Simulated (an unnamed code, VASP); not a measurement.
**MnNiB3: VASP beside the unnamed code**

```
Mn Ni B
1.0
     3.83021    0.00000    0.00000
    -1.91510    3.31706    0.00000
     0.00000    0.00000    4.80081
Mn Ni B
1 1 3
Direct
  0.00000 0.00000 0.00000
  0.00000 0.00000 0.50000
  0.50000 0.00000 0.50000
  0.00000 0.50000 0.50000
  0.50000 0.50000 0.50000
```

Alike in both runs: functional PBE; k mesh 6 × 6 × 4; occupations gaussian, width 0.1 eV; collinear spin.

The unnamed code relaxed the structure, and its values are those at the end. VASP's run is a single point on that final structure, the one shown.

|  | VASP | unnamed code |
| --- | --- | --- |
| version | VASP 6.6.1 | unnamed code |
| potentials or method | VASP PAW PBE potentials, release 64 (Mn_pv, Ni, B) | scalar-relativistic, plane waves, PAW |
| plane-wave cutoff (eV) | 520 | 420 |
| valence electrons in the cell | 32 | 42 |

The unnamed code gave:

| Property | Result |
| --- | --- |
| gap on the k mesh at the Fermi level (eV) | none |
| pressure (GPa) | 0.0 |
| net moment per atom (μB) | 0.84 |
| size of the moment on the site where the two differ most (μB) | 3.91 |

Question: Estimate VASP's values.

Answer: gap on the k mesh at the Fermi level (eV): none; pressure (GPa): -0.1; net moment per atom (μB): 0.84; size of the moment on the site where the two differ most (μB): 4.08.

Site moments also hang on the region over which each program counts them. A gap of «none» marks a metal or a gap that the smearing closes. The functional is the same, so the differences come from potentials, cutoffs and numerics. VASP's potentials hold 32 valence electrons a cell and the unnamed code's 42, so a difference there can come from the potentials and not from the codes.

Time and hardware:

- unnamed code: 94 s of wall time on 1 thread of an Intel Xeon at 2.5 GHz (Skylake/Cascade Lake), started by `dft run input.yaml --threads 1 --pin off --max-ram 2560MiB --backend cpu --events-out ev --progress --plain --runs-dir out`.

Each run was timed once on a host shared with other jobs, which can slow it. The unnamed code's time covers its whole relaxation, of 8 steps. The unnamed code was a development build.
